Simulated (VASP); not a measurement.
# In5Sb (P-62m) in VASP: further runs, part 2 of 2

VASP 6.6.1.

## 4. Single point, PBE

Input file INCAR:

```
SYSTEM = In5Sb
PREC = Accurate
ENCUT = 520
EDIFF = 1E-6
ISMEAR = 0
SIGMA = 0.2
LREAL = .False.
LASPH = .True.
NELM = 60
ALGO = Fast
ISIF = 2
LWAVE = .False.
LCHARG = .False.
GGA = PE
NBANDS = 82
```

Input file KPOINTS:

```
Automatic mesh
0
Gamma
  4 4 2
  0 0 0
```

Input file POSCAR:

```
In5Sb
1.0
    0.0000000000      0.0000000000      5.5567832431
    5.8903732257      0.0000000000      0.0000000000
    0.0000000001     10.2024257024      0.0000000000
In Sb
10 2
Direct
    0.5000000000      0.6657135468      0.3342864532
    0.5000000000      0.1657135468      0.8342864532
    0.5000000000      0.6685729064      0.0000000000
    0.5000000000      0.1685729064      0.5000000000
    0.5000000000      0.1657135468      0.1657135468
    0.5000000000      0.6657135468      0.6657135468
    0.0000000000      0.5000000000      0.1666666667
    0.0000000000      0.0000000000      0.6666666667
    0.0000000000      1.0000000000      0.3333333333
    0.0000000000      0.5000000000      0.8333333333
    0.0000000000      0.0000000000      0.0000000000
    0.0000000000      0.5000000000      0.5000000000
```

Potentials or basis: VASP PAW PBE potentials, release 64 (In_d, Sb).

Launch:

```bash
cat potpaw_PBE.64/In_d/POTCAR potpaw_PBE.64/Sb/POTCAR > POTCAR
mpirun -np 1 vasp_std > vasp.out
```

OUTCAR:

```text
SYSTEM = In5Sb
   PREC = Accurate
   ENCUT = 520
   EDIFF = 1E-6
   ISMEAR = 0
   LREAL = .False.
   LASPH = .True.
   NELM = 60
   ISIF = 2
   GGA = PE

 ion  position               nearest neighbor table
   1  0.500  0.666  0.334-   4 3.38   6 3.38  12 3.40  12 3.40   7 3.41   7 3.41   9 3.41   9 3.41
                             5 3.41   3 3.41   4 3.41   5 3.41
   2  0.500  0.166  0.834-   3 3.38   5 3.38  11 3.40  11 3.40   8 3.41   8 3.41  10 3.41  10 3.41
                             6 3.41   4 3.41   3 3.41   6 3.41
   3  0.500  0.669  0.000-   2 3.38   5 3.38  11 3.40  11 3.40   7 3.41   7 3.41  10 3.41  10 3.41
                             5 3.41   1 3.41   6 3.41   2 3.41
   4  0.500  0.169  0.500-   1 3.38   6 3.38  12 3.40  12 3.40   8 3.41   8 3.41   9 3.41   9 3.41
                             6 3.41   2 3.41   5 3.41   1 3.41
   5  0.500  0.166  0.166-   2 3.38   3 3.38  11 3.40  11 3.40   9 3.41   9 3.41   7 3.41   7 3.41
                             1 3.41   3 3.41   4 3.41   1 3.41
   6  0.500  0.666  0.666-   1 3.38   4 3.38  12 3.40  12 3.40  10 3.41  10 3.41   8 3.41   8 3.41
                             2 3.41   4 3.41   3 3.41   2 3.41
[... 1760 lines left out ...]
------------------------ aborting loop because EDIFF is reached ----------------------------------------

  FORCE on cell =-STRESS in cart. coord.  units (eV):
  Direction    XX          YY          ZZ          XY          YZ          ZX
  --------------------------------------------------------------------------------------
  -------------------------------------------------------------------------------------
  Total       -1.2127238     -2.5215738      3.6621417     -0.0000000      0.0000000      0.0000000
  in kB       -5.8183893    -12.0979715     17.5701720     -0.0000000      0.0000000      0.0000000
  external PRESSURE =      -0.1153963 kB  Pullay stress =       0.0000000 kB

 VOLUME and BASIS-vectors are now :
 -----------------------------------------------------------------------------
  energy-cutoff  :      520.00
  volume of cell :      333.94
      direct lattice vectors                 reciprocal lattice vectors
     0.000000000  0.000000000  5.556783243     0.000000000  0.000000000  0.179960232
     5.890373226  0.000000000  0.000000000     0.169768529 -0.000000000  0.000000000
     0.000000000 10.202425702  0.000000000     0.000000000  0.098015906  0.000000000

 POSITION                                       TOTAL-FORCE (eV/Angst)
 -----------------------------------------------------------------------------------
      3.92130      3.41053      2.77839        -0.054797      0.117685     -0.000000
      0.97611      8.51175      2.77839        -0.054797      0.117685     -0.000000
      3.93814      0.00000      2.77839         0.111532      0.000000     -0.000000
      0.99296      5.10121      2.77839         0.111532      0.000000     -0.000000
      0.97611      1.69068      2.77839        -0.054797     -0.117685      0.000000
      3.92130      6.79189      2.77839        -0.054797     -0.117685     -0.000000
      2.94519      1.70040      0.00000         0.030267      0.021942     -0.000000
      0.00000      6.80162      0.00000         0.030267      0.021942     -0.000000
      0.00000      3.40081      0.00000         0.030267     -0.021942      0.000000
      2.94519      8.50202      0.00000         0.030267     -0.021942      0.000000
      0.00000      0.00000      0.00000        -0.062473      0.000000     -0.000000
      2.94519      5.10121      0.00000        -0.062473      0.000000     -0.000000
 -----------------------------------------------------------------------------------
    total drift:                               -0.000963     -0.000001      0.000000

  FREE ENERGIE OF THE ION-ELECTRON SYSTEM (eV)
  ---------------------------------------------------
  free  energy   TOTEN  =       -33.8035341657 eV

  energy  without entropy=      -33.7320138123  energy(sigma->0) =      -33.76777399
```

stdout:

```text
POSCAR found type information on POSCAR InSb
 POSCAR found :  2 types and      12 ions
 scaLAPACK will be used
 LDA part: xc-table for (Slater+PW92), standard interpolation
 POSCAR, INCAR and KPOINTS ok, starting setup
 FFT: planning ... GRIDC
 FFT: planning ... GRID_SOFT
 FFT: planning ... GRID
 WAVECAR not read
 entering main loop
```

Wall time 12 min (1 thread of Intel Xeon Platinum 8488C (Sapphire Rapids), shared host); peak memory 0.62 GiB.

Results:

- Free energy: -33.8035 eV
- Pressure: 0.0 GPa
- Largest force: 0.130 eV/Å
- Band gap on the k mesh: zero (bands 70 and 71 overlap by 2.07 eV)

Forces on the atoms (eV/Å):
```
In  -0.055  0.118  0.000
In  -0.055  0.118  0.000
In   0.112  0.000  0.000
In   0.112  0.000  0.000
In  -0.055 -0.118  0.000
In  -0.055 -0.118  0.000
In   0.030  0.022  0.000
In   0.030  0.022  0.000
In   0.030 -0.022  0.000
In   0.030 -0.022  0.000
Sb  -0.062  0.000  0.000
Sb  -0.062  0.000  0.000
```

Levels at points of the mesh, in eV from the Fermi level:
| k point | band 68 | band 69 | band 70 | band 71 | band 72 | band 73 |
| --- | --- | --- | --- | --- | --- | --- |
| (0.00, 0.00, 0.00) | -0.68 | -0.17 | 0.38 | 0.52 | 0.83 | 0.83 |
| (0.50, 0.00, 0.00) | -1.14 | -0.87 | -0.86 | -0.29 | -0.29 | 0.85 |
| (0.00, 0.50, 0.00) | -1.49 | -0.96 | -0.96 | -0.30 | -0.30 | 0.83 |
| (0.50, 0.50, 0.00) | -0.50 | -0.21 | -0.21 | 1.36 | 1.36 | 1.98 |
| (0.00, 0.00, 0.50) | -0.78 | -0.42 | -0.42 | -0.22 | -0.22 | 0.45 |
| (0.50, 0.00, 0.50) | -1.27 | -0.17 | -0.17 | 0.48 | 0.48 | 1.14 |
| (0.00, 0.50, 0.50) | -0.67 | -0.16 | -0.16 | 0.37 | 0.37 | 0.52 |
| (0.50, 0.50, 0.50) | 0.84 | 1.49 | 1.49 | 1.54 | 1.54 | 2.56 |

Caveat: spin-orbit coupling is left out, which moves the levels of the heavy elements.

## 5. The runs side by side

```csv
cell,k mesh,smearing,gap on the mesh (eV),pressure (GPa),largest force (eV/Å)
"a = 6.234, b = 6.234, c = 5.795 Å, angles 90.0, 90.0, 120.0°, 6 atoms, atomic positions A",3 × 3 × 4,gaussian 0.1 eV,none,-3.7,0.10
"a = 5.890, b = 5.890, c = 5.557 Å, angles 90.0, 90.0, 120.0°, 6 atoms, atomic positions B",6 × 6 × 8,gaussian 0.1 eV,none,-0.1,-
"a = 5.557, b = 5.890, c = 10.202 Å, 12 atoms, atomic positions C",4 × 4 × 2,gaussian 0.2 eV,none,0.0,0.13
```

Alike in all rows: task single point; level PBE; potentials or basis VASP PAW PBE potentials, release 64 (In_d, Sb); no spin polarisation; cutoff (eV) 520.

Caveats: some runs use coarse meshes; spin-orbit coupling is left out, which moves the levels of the heavy elements.

Total energies depend on the potentials used, so only differences within one code and one set of settings carry meaning.
